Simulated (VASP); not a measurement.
Wanted: the native input for a VASP 6.6.1 run.

* Task: single point
* Functional: PBE
* Potentials or basis: VASP PAW PBE potentials, release 64 (Gd, O)
* Cutoff: 520 eV
* k mesh: 12 × 12 × 12
* Occupations: gaussian, width 0.05 eV
* Spin: non-collinear spin, typed start, spin-orbit coupling
* Starting moments: [[0.0, 0.0, 7.34], [0.0, 0.0, 0.0]] μB
* Dipole correction: no
* Further INCAR settings: ALGO = Normal; EDIFF = 1e-06; NBANDS = 36

The structure of GdO lies in POSCAR:

```
GdO
1.0
    0.0000000000      2.7278515562      2.7278515562
    2.7278515562      0.0000000000      2.7278515562
    2.7278515562      2.7278515562      0.0000000000
Gd O
1 1
Direct
    0.0000000000      0.0000000000      0.0000000000
    0.2500000000      0.2500000000      0.2500000000
```

The input as run:

INCAR

```
SYSTEM = GdO
  PREC = Accurate
  ENCUT = 520
  EDIFF = 1E-6
  ISMEAR = 0
  SIGMA = 0.05
  LREAL = .False.
  LASPH = .True.
  NELM = 150
  ALGO = Normal
  ISIF = 2
  LWAVE = .False.
  LCHARG = .False.
  MAGMOM = 0 0 7.34 0 0 0
  LORBIT = 11
  LSORBIT = .True.
  GGA_COMPAT = .False.
  LORBMOM = .True.
  LMAXMIX = 6
  GGA = PE
  NBANDS = 36
```

KPOINTS

```
Automatic mesh
0
Gamma
  12 12 12
  0 0 0
```

Potentials or basis: VASP PAW PBE potentials, release 64 (Gd, O).

Command:

```bash
$ cat potpaw_PBE.64/Gd/POTCAR potpaw_PBE.64/O/POTCAR > POTCAR
$ mpirun -np 1 vasp_ncl > vasp.out
```

Results of the run:

```
Pressure                                              : -3.3 GPa
Net moment                                            : 7.49 μB per cell
Valence electrons inside the program's atomic spheres : Gd 15.22; O 4.98
```

Caveat: the cell stands under tension; a cell with one magnetic atom can't hold antiferromagnetic order, which such compounds often take.

Run time: 36 min on 1 thread of AMD EPYC 9R45 96-Core Processor (Zen 5), with other jobs on the host, peak memory 0.99 GiB.
